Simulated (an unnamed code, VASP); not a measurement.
## Two plane-wave programs on AlB2P3

File INCAR:

```
ALGO = Normal
EDIFF = 1E-6
EDIFFG = -0.04
ENCUT = 600
GGA = PE
IBRION = 2
ISIF = 3
ISMEAR = 0
LASPH = True
LCHARG = False
LREAL = False
LWAVE = False
NELM = 100
NSW = 90
PREC = Accurate
SIGMA = 0.1
```

The input KPOINTS:

```
k-points
0
Gamma
  6 6 4
```

Contents of POSCAR:

```
AlB2P3
1.0
    4.2553427000      0.0000000000      0.0000000000
   -2.1276713500      3.6852348800      0.0000000000
    0.0000000000      0.0000000000      7.1389378100
Al B P
1 2 3
Direct
    0.0000000000      0.0000000000      0.0000000000
    0.3333333300      0.6666666700      0.5000000000
    0.6666666700      0.3333333300      0.5000000000
    0.3333333300      0.6666666700      0.0000000000
    0.6666666700      0.3333333300      0.0000000000
    0.0000000000      0.0000000000      0.5000000000
```

Input for the unnamed code:

```yaml
crystal:
  lattice:
    - [4.2553427, 0.0, 0.0]
    - [-2.12767135, 3.68523488, 0.0]
    - [0.0, 0.0, 7.13893781]
  atoms:
    - { symbol: Al, position: [0.0, 0.0, 0.0] }
    - { symbol: B, position: [0.33333333, 0.66666667, 0.5] }
    - { symbol: B, position: [0.66666667, 0.33333333, 0.5] }
    - { symbol: P, position: [0.33333333, 0.66666667, 0.0] }
    - { symbol: P, position: [0.66666667, 0.33333333, 0.0] }
    - { symbol: P, position: [0.0, 0.0, 0.5] }
basis:
  ecutwfc: 420
kpoints:
  mp_grid: { grid: [6, 6, 4] }
hamiltonian:
  xc: pbe
scf:
  occupations: { method: gaussian, width: 0.1 }
  lower_state_search: "off"
output:
  forces: true
  stress: true
  eigenvalues: true
relax:
  adjacent_minimum: "off"
  f_tol: 0.04
  max_steps: 70
  cell: { stress_tol: 0.4 }
```

Alike in both runs: task relaxation of cell and atoms; functional PBE; k mesh 6 × 6 × 4; occupations gaussian, width 0.1 eV; no spin polarisation.

|  | VASP | unnamed code |
| --- | --- | --- |
| version | VASP 6.6.1 | unnamed code |
| potentials or method | VASP PAW PBE potentials, release 64 (Al, B, P), cutoff 600 eV | scalar-relativistic, plane waves, PAW |
| valence electrons in the cell | 24 | 24 |

VASP gave:

| Property | Result |
| --- | --- |
| gap on the k mesh at the Fermi level, each at its own relaxed structure (eV) | none |
| relaxed volume (Å³/atom) | 12.27 |
| relaxed cell length with the largest relative difference (Å) | 4.388 |

Question: What did the unnamed code give for the same quantities?

Answer: gap on the k mesh at the Fermi level, each at its own relaxed structure (eV): none; relaxed volume (Å³/atom): 12.25; relaxed cell length with the largest relative difference (Å): 4.382.

A gap of «none» marks a metal or a gap that the smearing closes.

Noted on VASP's run: the volume moved by over 15 %.

Cost of the runs:

- unnamed code: 76 s of wall time on 1 thread of an Intel Xeon at 2.5 GHz (Skylake/Cascade Lake), started by `dft run input.yaml --threads 1 --pin off --max-ram 2560MiB --backend cpu --events-out ev --progress --plain --runs-dir out`.

Each time is that of a single run on a host shared with other jobs, which can slow it. The unnamed code's time covers its whole relaxation, of 13 steps. The unnamed code was a development build. These times show the scale of the cost.
